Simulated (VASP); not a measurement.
# YSb (Fm-3m) in VASP: notebook, part 2 of 2

VASP 6.6.1. Earlier steps stand in the parts before.

## Step 3: Single point, LDA

This run uses another cell than the first one, of 29.65 Å³/atom.

The input, INCAR:

```
PREC = Accurate
ENCUT = 500
EDIFF = 1E-6
ISMEAR = 0
SIGMA = 0.1
LREAL = False
LASPH = True
NELM = 120
ALGO = Normal
ISIF = 2
LWAVE = False
LCHARG = True
GGA = CA
LELF = True
LVHAR = True
NBANDS = 15
GGA_COMPAT = False
```

The input, KPOINTS:

```
Automatic mesh
0
Gamma
  6 6 6
```

The input, POSCAR:

```
YSb
1.0
    0.0000000000      3.0950000000      3.0950000000
    3.0950000000      0.0000000000      3.0950000000
    3.0950000000      3.0950000000      0.0000000000
Y Sb
1 1
Direct
    0.5000000000      0.5000000000      0.5000000000
    0.0000000000      0.0000000000      0.0000000000
```

Potentials or basis: VASP PAW LDA potentials, release 64 (Y_sv, Sb).

Run with:

```console
$ cat potpaw_LDA.64/Y_sv/POTCAR potpaw_LDA.64/Sb/POTCAR > POTCAR
$ mpirun -np 1 vasp_std > vasp.out
```

OUTCAR:

```text
PREC = Accurate
   ENCUT = 500
   EDIFF = 1E-6
   ISMEAR = 0
   LREAL = False
   LASPH = True
   NELM = 120
   ISIF = 2
   GGA = CA

 ion  position               nearest neighbor table
   1  0.500  0.500  0.500-   2 3.10   2 3.10   2 3.10   2 3.10   2 3.10   2 3.10
   2  0.000  0.000  0.000-   1 3.10   1 3.10   1 3.10   1 3.10   1 3.10   1 3.10

  LATTYP: Found a face centered cubic cell.
 ALAT       =     6.1900000000

  Lattice vectors:

 A1 = (   0.0000000000,   3.0950000000,   3.0950000000)
 A2 = (   3.0950000000,   0.0000000000,   3.0950000000)
 A3 = (   3.0950000000,   3.0950000000,   0.0000000000)

Analysis of symmetry for initial positions (statically):
=====================================================================
 Subroutine PRICEL returns:
 Original cell was already a primitive cell.

 Routine SETGRP: Setting up the symmetry group for a
 face centered cubic supercell.

 Subroutine GETGRP returns: Found 48 space group operations
 (whereof 48 operations were pure point group operations)
 out of a pool of 48 trial point group operations.

The static configuration has the point symmetry O_h .

Analysis of symmetry for dynamics (positions and initial velocities):
=====================================================================
 Subroutine PRICEL returns:
 Original cell was already a primitive cell.

 Routine SETGRP: Setting up the symmetry group for a
 face centered cubic supercell.

 Subroutine GETGRP returns: Found 48 space group operations
 (whereof 48 operations were pure point group operations)
 out of a pool of 48 trial point group operations.

The dynamic configuration has the point symmetry O_h .

 Subroutine INISYM returns: Found 48 space group operations
 (whereof 48 operations are pure point group operations),
 and found     1 'primitive' translations

----------------------------------------------------------------------------------------

                                     Primitive cell

  volume of cell :      59.2942

  direct lattice vectors                    reciprocal lattice vectors
     0.000000000  3.095000000  3.095000000    -0.161550889  0.161550889  0.161550889
     3.095000000  0.000000000  3.095000000     0.161550889 -0.161550889  0.161550889
[... 111 lines left out ...]
 maximum number of plane-waves:      1524
   NGX = 15   NGY = 15   NGZ = 15

 number of electron      15.9999999 magnetization

 Free energy of the ion-electron system (eV)
  ---------------------------------------------------
  ext. energy  EPLUGINS =         0.00000000
  ---------------------------------------------------
  free energy    TOTEN  =       -14.18203406 eV

  energy without entropy =      -14.17815005  energy(sigma->0) =      -14.18009205

 E-fermi :   4.7879     XC(G=0):  -9.8732

 val. band max:        4.7335491725   @ k =   0.1667   0.1667   0.0000
 cond. band min:       4.7982376550   @ k =   0.3333   0.3333   0.0000
 fundamental gap:      0.0646884825
 Fermi energy:         4.7879213831

 k-point     1 :       0.0000    0.0000    0.0000
  band No.  band energies     occupation
      1     -37.6783      2.00000
      2     -17.7636      2.00000
      3     -17.7636      2.00000
      4     -17.7636      2.00000
      5      -4.8853      2.00000
      6       5.7191      0.00000
      7       5.7191      0.00000
      8       5.7191      0.00000
      9       6.0164      0.00000
     10       6.0164      0.00000
     11       6.0164      0.00000
     12       6.6481      0.00000
     13       6.6481      0.00000
     14       8.7981      0.00000
[... 257 lines left out ...]
      2     -17.8342      2.00000
      3     -17.8096      2.00000
      4     -17.7976      2.00000
      5      -3.5830      2.00000
      6       2.3233      2.00000
      7       3.0215      2.00000
      8       3.0375      2.00000
      9       6.3010      0.00000
     10       7.6552      0.00000
     11       7.9680      0.00000
     12       8.4338      0.00000
     13       8.8380      0.00000
     14      10.9389      0.00000
     15      13.6326      0.00000

------------------------ aborting loop because EDIFF is reached ----------------------------------------

  FORCE on cell =-STRESS in cart. coord.  units (eV):
  Direction    XX          YY          ZZ          XY          YZ          ZX
  --------------------------------------------------------------------------------------
  -------------------------------------------------------------------------------------
  Total       -1.3777350     -1.3777350     -1.3777350     -0.0000000     -0.0000000      0.0000000
  in kB      -37.2275385    -37.2275385    -37.2275385     -0.0000000     -0.0000000      0.0000000
  external PRESSURE =     -37.2275385 kB  Pullay stress =       0.0000000 kB

 VOLUME and BASIS-vectors are now :
 -----------------------------------------------------------------------------
  energy-cutoff  :      500.00
  volume of cell :       59.29
      direct lattice vectors                 reciprocal lattice vectors
     0.000000000  3.095000000  3.095000000    -0.161550889  0.161550889  0.161550889
     3.095000000  0.000000000  3.095000000     0.161550889 -0.161550889  0.161550889
     3.095000000  3.095000000  0.000000000     0.161550889  0.161550889 -0.161550889

 POSITION                                       TOTAL-FORCE (eV/Angst)
 -----------------------------------------------------------------------------------
      3.09500      3.09500      3.09500        -0.000000      0.000000     -0.000000
      0.00000      0.00000      0.00000         0.000000     -0.000000      0.000000
 -----------------------------------------------------------------------------------
    total drift:                               -0.000000     -0.000000      0.000000

  FREE ENERGIE OF THE ION-ELECTRON SYSTEM (eV)
  ---------------------------------------------------
  free  energy   TOTEN  =       -14.1820340586 eV

  energy  without entropy=      -14.1781500505  energy(sigma->0) =      -14.18009205
```

It took 12 s on 1 thread of Intel Xeon 8481C, shared host; peak memory 0.17 GiB.

What came out:

```yaml
Free_energy: -14.1820 eV
Pressure: -3.7 GPa
Band_gap_on_the_k_mesh: zero (bands 8 and 9 overlap by 1.21 eV)
```

Levels at points of the mesh, in eV from the Fermi level:
| k point | band 5 | band 6 | band 7 | band 8 | band 9 | band 10 | band 11 | band 12 |
| --- | --- | --- | --- | --- | --- | --- | --- | --- |
| (0.00, 0.00, 0.00) | -9.67 | 0.93 | 0.93 | 0.93 | 1.23 | 1.23 | 1.23 | 1.86 |
| (0.50, 0.00, 0.00) | -8.22 | -4.00 | -1.59 | -1.59 | 3.00 | 3.00 | 3.24 | 3.57 |
| (0.50, 0.50, 0.00) | -8.53 | -2.66 | -0.53 | -0.53 | -0.28 | 2.68 | 2.99 | 3.64 |

Caveat: the cell stands under tension; spin-orbit coupling is left out, which moves the levels of the heavy elements.

The gap in the log of VASP goes by the Fermi energy; the results here count the filled bands.